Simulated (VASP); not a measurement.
Input of a VASP 6.6.1 run:

File INCAR:

```
SYSTEM = TiMo17S35
PREC = Accurate
ENCUT = 400
EDIFF = 1E-6
ISMEAR = -1
SIGMA = 0.01
LREAL = Auto
LASPH = .True.
NELM = 120
ALGO = Normal
ISIF = 2
LWAVE = .False.
LCHARG = .False.
GGA = PE
NBANDS = 262
GGA_COMPAT = .False.
```

Contents of KPOINTS:

```
Automatic mesh
0
Gamma
  1 1 1
  0 0 0
```

POSCAR

```
TiMo17S35
1.0
    9.3669867973      0.0000000815      0.0000000000
   -4.6834934673      8.1120484815      0.0000000000
    0.0000000000      0.0000000000     12.0827026900
Mo S Ti
17 35 1
Direct
    0.2226572800      0.1112109375      0.2504650439
    0.1111538291      0.2274480175      0.7534130827
    0.2223483048      0.4442477024      0.2502970282
    0.1111250353      0.5503213267      0.7534131254
    0.2226614463      0.7776048220      0.2504687656
    0.1105809628      0.8885955656      0.7477923862
    0.5558962858      0.1110255214      0.2511895180
    0.4429452241      0.2233392304      0.7486091297
    0.5557306057      0.4441202472      0.2506467952
    0.5557248973      0.7777619128      0.2506522538
    0.4429711603      0.8862503592      0.7486098878
    0.8889075908      0.1110141757      0.2505765168
    0.7798325730      0.2232437389      0.7497060864
    0.8889223812      0.4440611870      0.2505693970
    0.7787889600      0.5542711698      0.7470193188
    0.8889696789      0.7775631651      0.2505939650
    0.7787988639      0.8911934583      0.7470218551
    0.2216916105      0.1179900703      0.6216635429
    0.1114333675      0.2223700565      0.3797316746
    0.2203835821      0.1102513652      0.8776133543
    0.1112100692      0.2221228351      0.1213155153
    0.1114338974      0.5552145638      0.3797383995
    0.2239333015      0.4452883305      0.8809174985
    0.1112318690      0.5552507191      0.1213131056
    0.2217104806      0.7703369088      0.6216606162
    0.1114708831      0.8888222428      0.3794546003
    0.2204108617      0.7767865182      0.8776246050
    0.1113013560      0.8887328806      0.1214038370
    0.5549629368      0.1108050241      0.6216308635
    0.4445854851      0.2223762197      0.3799517360
    0.5536711682      0.1101593825      0.8762138018
    0.4451437276      0.2221497467      0.1215365744
    0.5513798398      0.4451462527      0.6213042596
    0.4442117856      0.5551794480      0.3798202191
    0.5577523206      0.4463032991      0.8779470492
    0.4447016043      0.5554285228      0.1215961905
    0.5514010686      0.7728919059      0.6213017886
    0.4445813500      0.8883622452      0.3799584389
    0.5577612378      0.7780815355      0.8779459245
    0.4451537403      0.8891449268      0.1215392810
    0.8955819584      0.1201603950      0.6208528086
    0.7783294219      0.2222528631      0.3799787690
    0.8893909136      0.1105428491      0.8786898281
    0.7775260022      0.2218491612      0.1215448477
    0.8955645980      0.4421094361      0.6208548764
    0.7778873864      0.5551665183      0.3797400834
    0.8894136993      0.4455324427      0.8786747190
    0.7778396415      0.5551440462      0.1213765758
    0.8887306429      0.7776932031      0.6189893948
    0.7778788317      0.8888683963      0.3797409134
    0.8884718351      0.7775718947      0.8745791224
    0.7778254890      0.8888439665      0.1213804229
    0.4418289959      0.5542339184      0.7538381162
```

Potentials or basis: VASP PAW PBE potentials, release 64 (Mo_sv, S, Ti_sv).

Command:

```bash
$ cat potpaw_PBE.64/Mo_sv/POTCAR potpaw_PBE.64/S/POTCAR potpaw_PBE.64/Ti_sv/POTCAR > POTCAR
$ mpirun -np 1 vasp_gam > vasp.out
```

(1) Estimate the band gap on the k mesh.

(2) Predict the pressure.

(3) Predict the largest force.

Answers

(1) 0.20 eV.

(2) 6.7 GPa.

(3) 0.024 eV/Å.

Caveat: the k points lie up to 0.77 Å⁻¹ apart.

The PBE single point behind this (53 atoms in its input) took 7.1 min of wall time on one MPI rank of Intel Xeon Platinum 8375C (Ice Lake). The host was shared with other jobs, which can slow a run.
